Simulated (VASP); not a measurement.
# Ba (Fm-3m) in VASP: further runs

Ba is run at these levels: RPBE, PBE; tasks: relaxation of cell and atoms, single point.

Everything below comes from runs of VASP 6.6.1. Logs are shortened: lines on timing, memory, paths and dates and some standing lists are left out, and cuts for length are marked.

## (1) The cell of the first run

It takes space group Fm-3m (No. 225, cubic). The conventional cell has a = 6.465 Å, b = 6.465 Å, c = 6.465 Å, α = 90.00°, β = 90.00°, γ = 90.00°.

This isn't the form of Ba at room conditions, which is bcc.

## (2) Relaxation of cell and atoms, RPBE

INCAR

```
PREC = Accurate ; ENCUT = 600
EDIFF = 1E-6 ; ISMEAR = -1
SIGMA = 0.05 ; LREAL = F
LASPH = T ; NELM = 80
ALGO = Normal ; ISIF = 3
LWAVE = F ; LCHARG = F
GGA = RP ; IBRION = 2
NSW = 80 ; EDIFFG = -0.02
```

KPOINTS

```
Automatic mesh
0
Gamma
  7 7 7
```

POSCAR

```
Ba
1.0
    0.0000000000      3.2326650028      3.2326650028
    3.2326650028      0.0000000000      3.2326650028
    3.2326650028      3.2326650028      0.0000000000
Ba
1
Direct
    0.0000000000      0.0000000000      0.0000000000
```

Potentials or basis: VASP PAW PBE potentials, release 64 (Ba_sv).

Launch:

```console
cat potpaw_PBE.64/Ba_sv/POTCAR > POTCAR
mpirun -np 1 vasp_std > vasp.out
```

OUTCAR:

```text
PREC = Accurate
   ENCUT = 600
   EDIFF = 1E-6
   ISMEAR = -1
   LREAL = F
   LASPH = T
   NELM = 80
   ISIF = 3
   GGA = RP
   IBRION = 2
   NSW = 80
   EDIFFG = -0.02

 ion  position               nearest neighbor table
   1  0.000  0.000  0.000-

  LATTYP: Found a face centered cubic cell.
 ALAT       =     6.4653300056

  Lattice vectors:

 A1 = (   0.0000000000,   3.2326650028,   3.2326650028)
 A2 = (   3.2326650028,   0.0000000000,   3.2326650028)
 A3 = (   3.2326650028,   3.2326650028,   0.0000000000)

Analysis of symmetry for initial positions (statically):
=====================================================================
 Subroutine PRICEL returns:
 Original cell was already a primitive cell.

 Routine SETGRP: Setting up the symmetry group for a
 face centered cubic supercell.

 Subroutine GETGRP returns: Found 48 space group operations
 (whereof 48 operations were pure point group operations)
 out of a pool of 48 trial point group operations.

The static configuration has the point symmetry O_h .

Analysis of symmetry for dynamics (positions and initial velocities):
=====================================================================
 Subroutine PRICEL returns:
 Original cell was already a primitive cell.

 Routine SETGRP: Setting up the symmetry group for a
 face centered cubic supercell.

 Subroutine GETGRP returns: Found 48 space group operations
 (whereof 48 operations were pure point group operations)
 out of a pool of 48 trial point group operations.

The dynamic configuration has the point symmetry O_h .

 Subroutine INISYM returns: Found 48 space group operations
 (whereof 48 operations are pure point group operations),
 and found     1 'primitive' translations

----------------------------------------------------------------------------------------

                                     Primitive cell

  volume of cell :      67.5635

  direct lattice vectors                    reciprocal lattice vectors
     0.000000000  3.232665003  3.232665003    -0.154671146  0.154671146  0.154671146
     3.232665003  0.000000000  3.232665003     0.154671146 -0.154671146  0.154671146
     3.232665003  3.232665003  0.000000000     0.154671146  0.154671146 -0.154671146

  length of vectors
     4.571678690  4.571678690  4.571678690     0.267898283  0.267898283  0.267898283

  position of ions in fractional coordinates (direct lattice)
     0.000000000  0.000000000  0.000000000

  ion indices of the primitive-cell ions
   primitive index   ion index
                 1           1

----------------------------------------------------------------------------------------

 KPOINTS: Automatic mesh

Automatic generation of k-mesh.
 Grid dimensions read from file:
 generate k-points for:    7    7    7

 Generating k-lattice:

  Cartesian coordinates                     Fractional coordinates (reciprocal lattice)
    -0.022095878  0.022095878  0.022095878     0.142857143  0.000000000  0.000000000
     0.022095878 -0.022095878  0.022095878     0.000000000  0.142857143  0.000000000
     0.022095878  0.022095878 -0.022095878     0.000000000  0.000000000  0.142857143

  Length of vectors
     0.038271183  0.038271183  0.038271183

  Shift w.r.t. Gamma in fractional coordinates (k-lattice)
     0.000000000  0.000000000  0.000000000

 Subroutine IBZKPT returns following result:
 ===========================================

 Found     20 irreducible k-points:

 Following reciprocal coordinates:
            Coordinates               Weight
  0.000000  0.000000  0.000000      1.000000
  0.142857  0.000000  0.000000      8.000000
  0.285714  0.000000  0.000000      8.000000
  0.428571  0.000000  0.000000      8.000000
  0.142857  0.142857  0.000000      6.000000
  0.285714  0.142857  0.000000     24.000000
[... 12 lines left out ...]
 -0.428571  0.428571  0.142857     24.000000
 -0.285714  0.428571  0.142857     24.000000
   k-points           NKPTS =     20   k-points in BZ     NKDIM =     20   number of bands    NBANDS=      9
   number of dos      NEDOS =    301   number of ions     NIONS =      1
   total plane-waves  NPLWV =  64000
   dimension x,y,z NGX =    40 NGY =   40 NGZ =   40
   dimension x,y,z NGXF=    80 NGYF=   80 NGZF=   80
   ions per type =               1
   NGX,Y,Z   is equivalent  to a cutoff of  14.55, 14.55, 14.55 a.u.
   NGXF,Y,Z  is equivalent  to a cutoff of  29.09, 29.09, 29.09 a.u.
 SYSTEM =  unknown system
   PREC   = accura    normal or accurate (medium, high low for compatibility)
   ISTART =      0    job   : 0-new  1-cont  2-samecut
   ICHARG =      2    charge: 1-file 2-atom 10-const
   ISPIN  =      1    spin polarized calculation?
   LNONCOLLINEAR =      F non collinear calculations
   LSORBIT =      F    spin-orbit coupling
   LASPH  =      T    aspherical Exc in radial PAW
   ENCUT  =  600.0 eV  44.10 Ry    6.64 a.u.   9.13  9.13  9.13*2*pi/ulx,y,z
   NELM   =     80;   NELMIN=  2; NELMDL= -5     # of ELM steps
   EDIFF  = 0.1E-05   stopping-criterion for ELM
   LREAL  =      F    real-space projection
   EDIFFG = -.2E-01   stopping-criterion for IOM
   NSW    =     80    number of steps for IOM
   IBRION =      2    ionic relax: 0-MD 1-quasi-New 2-CG
   NFREE  =      1    steps in history (QN), initial steepest desc. (CG)
   ISIF   =      3    stress and relaxation
   ISYM   =      2    0-nonsym 1-usesym 2-fastsym
   POTIM  = 0.5000    time-step for ionic-motion
   TEBEG  =    0.0;   TEEND  =   0.0 temperature during run
   PSTRESS=    0.0 pullay stress
   NELECT =      10.0000    total number of electrons
   NUPDOWN=      -1.0000    fix difference up-down
   EMIN   =  10.00;   EMAX   =-10.00  energy-range for DOS
   EFERMI =   0.00;   METHOD = LEGACY
   ISMEAR =    -1;   SIGMA  =   0.05  broadening in eV -4-tet -1-fermi 0-gaus
   EFERMI_NEDOS =   21; number of points for ismear=-14 and -15
   IALGO  =     38    algorithm
   IMIX   =      4    mixing-type and parameters
     AMIX     =   0.40;   BMIX     =  1.00
     AMIX_MAG =   1.60;   BMIX_MAG =  1.00
  volume/ion in A,a.u.               =      67.56       455.94
  Fermi-wavevector in a.u.,A,eV,Ry     =   0.865973  1.636451 10.203124  0.749908
  Thomas-Fermi vector in A             =   1.984294
   LORBIT       =      0    0 simple, 1 ext, 2 COOP (PROOUT), +10 PAW based schemes
   GGA     = RP    functional components
   LHFCALC =     F    Hartree Fock is set to
   AEXX    =    0.0000 exact exchange contribution
   IVDW    =     0    specifies the selected vdW correction
   LEPSILON=     F    determine dielectric tensor
   LRPA    =     F    only Hartree local field effects (RPA)
 conjugate gradient relaxation of ions
 non-spin polarized calculation
  energy-cutoff  :      600.00
  volume of cell :       67.56
 maximum number of plane-waves:      2269
 NGX is ok and might be reduce to    40

--------------------------------------- Ionic step        1  -------------------------------------------

 number of electron      10.0000000 magnetization

 number of electron       9.9999999 magnetization

 Free energy of the ion-electron system (eV)
  ---------------------------------------------------
  ext. energy  EPLUGINS =         0.00000000
  ---------------------------------------------------
  free energy    TOTEN  =        -1.67815327 eV

  energy without entropy =       -1.66642664  energy(sigma->0) =       -1.67228995

------------------------ aborting loop because EDIFF is reached ----------------------------------------

  FORCE on cell =-STRESS in cart. coord.  units (eV):
  Direction    XX          YY          ZZ          XY          YZ          ZX
  --------------------------------------------------------------------------------------
  -------------------------------------------------------------------------------------
  Total        0.1377723      0.1377723      0.1377723      0.0000000      0.0000000     -0.0000000
  in kB        3.2670841      3.2670841      3.2670841      0.0000000      0.0000000     -0.0000000
  external PRESSURE =       3.2670841 kB  Pullay stress =       0.0000000 kB

 VOLUME and BASIS-vectors are now :
 -----------------------------------------------------------------------------
  energy-cutoff  :      600.00
  volume of cell :       67.56
      direct lattice vectors                 reciprocal lattice vectors
     0.000000000  3.232665003  3.232665003    -0.154671146  0.154671146  0.154671146
     3.232665003  0.000000000  3.232665003     0.154671146 -0.154671146  0.154671146
     3.232665003  3.232665003  0.000000000     0.154671146  0.154671146 -0.154671146
[... 36 lines left out ...]
 POSITION                                       TOTAL-FORCE (eV/Angst)
 -----------------------------------------------------------------------------------
      3.25415      3.25415      0.00000         0.000000      0.000000      0.000000
 -----------------------------------------------------------------------------------
    total drift:                                0.000000      0.000000     -0.000000

  FREE ENERGIE OF THE ION-ELECTRON SYSTEM (eV)
  ---------------------------------------------------
  free  energy   TOTEN  =        -1.6801633519 eV

  energy  without entropy=       -1.6683544883  energy(sigma->0) =       -1.67425892

--------------------------------------- Ionic step        3  -------------------------------------------

 number of electron      10.0000001 magnetization

 Free energy of the ion-electron system (eV)
  ---------------------------------------------------
  ext. energy  EPLUGINS =         0.00000000
  ---------------------------------------------------
  free energy    TOTEN  =        -1.68075008 eV

  energy without entropy =       -1.66876476  energy(sigma->0) =       -1.67475742

 E-fermi :   1.4489     XC(G=0):  -6.9542

 val. band max:        1.4292247728   @ k =   0.4286   0.4286   0.0000
 cond. band min:       1.4791105256   @ k =  -0.4286   0.4286   0.0000
 fundamental gap:      0.0498857527
 Fermi energy:         1.4488786148

 k-point     1 :       0.0000    0.0000    0.0000
  band No.  band energies     occupation
      1     -27.7089      2.00000
      2     -12.7257      2.00000
      3     -12.7257      2.00000
      4     -12.7257      2.00000
      5      -1.2710      2.00000
      6       3.1195      0.00000
      7       3.1195      0.00000
      8       3.1195      0.00000
      9       4.4847      0.00000

 k-point     2 :       0.1429    0.0000    0.0000
  band No.  band energies     occupation
      1     -27.7045      2.00000
      2     -12.7867      2.00000
      3     -12.7337      2.00000
      4     -12.7337      2.00000
      5      -0.9628      2.00000
      6       2.7686      0.00000
      7       3.2476      0.00000
      8       3.2476      0.00000
      9       4.3373      0.00000
[... 236 lines left out ...]
 POSITION                                       TOTAL-FORCE (eV/Angst)
 -----------------------------------------------------------------------------------
      0.00000      0.00000      0.00000        -0.000000      0.000000     -0.000000
 -----------------------------------------------------------------------------------
    total drift:                               -0.000000     -0.000000     -0.000000

  FREE ENERGIE OF THE ION-ELECTRON SYSTEM (eV)
  ---------------------------------------------------
  free  energy   TOTEN  =        -1.6807500816 eV

  energy  without entropy=       -1.6687647563  energy(sigma->0) =       -1.67475742

 reached required accuracy - stopping structural energy minimisation
```

Wall time 23 s (1 thread of Intel Xeon 6975P-C (Granite Rapids), shared host); peak memory 0.24 GiB.

Results:

| Quantity | Value |
| --- | --- |
| Free energy | -1.6808 eV |
| Relaxed volume | 70.43 Å³/atom |
| Relaxed cell | a = 4.635 Å, b = 4.635 Å, c = 4.635 Å, α = 60.00°, β = 60.00°, γ = 60.00° |
| Space group after relaxing (to 0.1 Å) | Fm-3m (No. 225) |
| Energy gained by relaxing | 2.6 meV/atom |
| Ionic steps | 3 |
| Pressure after relaxing | 0.0 GPa |

Step by step:
| step | energy change (eV) | largest force (eV/Å) | pressure (GPa) | volume (Å³) |
| --- | --- | --- | --- | --- |
| 1 | 0.0000 | 0.0000 | 0.33 | 67.56 |
| 2 | -0.0020 | 0.0000 | 0.15 | 68.92 |
| 3 | -0.0026 | 0.0000 | -0.02 | 70.43 |

Final structure:
```
Ba
1.0
     0.00000    3.27770    3.27770
     3.27770    0.00000    3.27770
     3.27770    3.27770    0.00000
Ba
1
Cartesian
  0.0000 0.0000 0.0000
```

Levels at points of the mesh, in eV from the Fermi level:
```csv
k point,band 1,band 2,band 3,band 4,band 5,band 6,band 7,band 8,band 9
"(0.00, 0.00, 0.00)",-29.16,-14.17,-14.17,-14.17,-2.72,1.67,1.67,1.67,3.04
```

Caveat: the PAW data sets were made with another functional, which shifts forces and pressure a little; spin-orbit coupling is left out, which moves the levels of the heavy elements.

## (3) Single point, PBE, non-collinear spin, zero start, spin-orbit coupling

INCAR

```
SYSTEM = Ba
ALGO     = Normal         ! electronic algorithm
EDIFF    = 1E-6           ! SCF threshold, eV
ENCUT    = 450            ! plane-wave cutoff, eV
GGA      = PE             ! functional
GGA_COMPAT= .False.      
ISIF     = 2              ! what is computed and relaxed
ISMEAR   = 1              ! smearing method
LASPH    = .True.         ! aspherical terms in the spheres
LCHARG   = .False.        ! write CHGCAR
LORBIT   = 11             ! projections on sites
LREAL    = .False.        ! projectors in reciprocal space
LSORBIT  = .True.         ! spin-orbit coupling
LWAVE    = .False.        ! write WAVECAR
MAGMOM   = 0 0 0          ! initial moments
NELM     = 200            ! most SCF steps
PREC     = Accurate       ! precision mode
SIGMA    = 0.1            ! smearing width, eV
```

KPOINTS

```
k-points
0
Gamma
  9 9 9
```

POSCAR is that of step 2.

Potentials or basis: VASP PAW PBE potentials, release 64 (Ba_sv).

Launch:

```console
cat potpaw_PBE.64/Ba_sv/POTCAR > POTCAR
mpirun -np 1 vasp_ncl > vasp.out
```

OUTCAR:

```text
SYSTEM = Ba
   EDIFF = 1E-6
   ENCUT = 450
   GGA = PE
   ISIF = 2
   ISMEAR = 1
   LASPH = .True.
   LORBIT = 11
   LREAL = .False.
   LSORBIT = .True.
   NELM = 200
   PREC = Accurate

 Found     35 irreducible k-points:

 Following reciprocal coordinates:
            Coordinates               Weight
  0.000000  0.000000  0.000000      1.000000
  0.111111  0.000000  0.000000      8.000000
  0.222222  0.000000  0.000000      8.000000
  0.333333  0.000000  0.000000      8.000000
  0.444444  0.000000  0.000000      8.000000
  0.111111  0.111111  0.000000      6.000000
   k-points           NKPTS =     35   k-points in BZ     NKDIM =     35   number of bands    NBANDS=     18
   number of dos      NEDOS =    301   number of ions     NIONS =      1
   total plane-waves  NPLWV =  32768
   dimension x,y,z NGX =    32 NGY =   32 NGZ =   32
   dimension x,y,z NGXF=    64 NGYF=   64 NGZF=   64
   ions per type =               1
   NGX,Y,Z   is equivalent  to a cutoff of  11.64, 11.64, 11.64 a.u.
   NGXF,Y,Z  is equivalent  to a cutoff of  23.27, 23.27, 23.27 a.u.
 SYSTEM =  Ba
   PREC   = accura    normal or accurate (medium, high low for compatibility)
   ISTART =      0    job   : 0-new  1-cont  2-samecut
   ICHARG =      2    charge: 1-file 2-atom 10-const
   ISPIN  =      1    spin polarized calculation?
[... 212 lines left out ...]
     0.000000000  3.232665003  3.232665003    -0.154671146  0.154671146  0.154671146
     3.232665003  0.000000000  3.232665003     0.154671146 -0.154671146  0.154671146
     3.232665003  3.232665003  0.000000000     0.154671146  0.154671146 -0.154671146

 POSITION                                       TOTAL-FORCE (eV/Angst)
 -----------------------------------------------------------------------------------
      0.00000      0.00000      0.00000        -0.000000      0.000000     -0.000000
 -----------------------------------------------------------------------------------
    total drift:                                0.000000      0.000000      0.000000

  FREE ENERGIE OF THE ION-ELECTRON SYSTEM (eV)
  ---------------------------------------------------
  free  energy   TOTEN  =        -2.0817922579 eV

  energy  without entropy=       -2.0800459430  energy(sigma->0) =       -2.08121015

 Spin-Orbit-Coupling matrix elements

 Ion:    1  E_soc:     -0.3980042
 l=   1
     0.0000000    -0.0662449    -0.0662449
    -0.0662449     0.0000000    -0.0662449
    -0.0662449    -0.0662449     0.0000000
 l=   2
     0.0000000    -0.0000071     0.0000000    -0.0000071    -0.0000820
    -0.0000071     0.0000000    -0.0000615    -0.0000071    -0.0000205
     0.0000000    -0.0000615     0.0000000    -0.0000615     0.0000000
    -0.0000071    -0.0000071    -0.0000615     0.0000000    -0.0000205
    -0.0000820    -0.0000205     0.0000000    -0.0000205     0.0000000
 l=   3
     0.0000000     0.0000000     0.0000000     0.0000000     0.0000000     0.0000000     0.0000000
     0.0000000     0.0000000     0.0000000     0.0000000     0.0000000     0.0000000     0.0000000
     0.0000000     0.0000000     0.0000000     0.0000000     0.0000000     0.0000000     0.0000000
     0.0000000     0.0000000     0.0000000     0.0000000     0.0000000     0.0000000     0.0000000
     0.0000000     0.0000000     0.0000000     0.0000000     0.0000000     0.0000000     0.0000000
     0.0000000     0.0000000     0.0000000     0.0000000     0.0000000     0.0000000     0.0000000
     0.0000000     0.0000000     0.0000000     0.0000000     0.0000000     0.0000000     0.0000000

 total charge

# of ion       s       p       d       tot
------------------------------------------
    1        2.067   5.551   0.255   7.874

 magnetization (x)

# of ion       s       p       d       tot
------------------------------------------
    1        0.000  -0.000   0.000   0.000

 magnetization (y)

# of ion       s       p       d       tot
------------------------------------------
    1        0.000  -0.000   0.000   0.000

 magnetization (z)

# of ion       s       p       d       tot
------------------------------------------
    1        0.000   0.000   0.000   0.000
```

Run time: 35 s. Hardware: 1 thread of Intel Xeon 6975P-C (Granite Rapids), shared host; peak memory 0.31 GiB.

What came out:

```
Free energy                                           : -2.0818 eV
Pressure                                              : -0.5 GPa
Net moment                                            : 0.00 μB per cell
Valence electrons inside the program's atomic spheres : Ba 7.87
```

Moments on the atoms (μB; x, y, z):
```
Ba  0.00 0.00 0.00
```
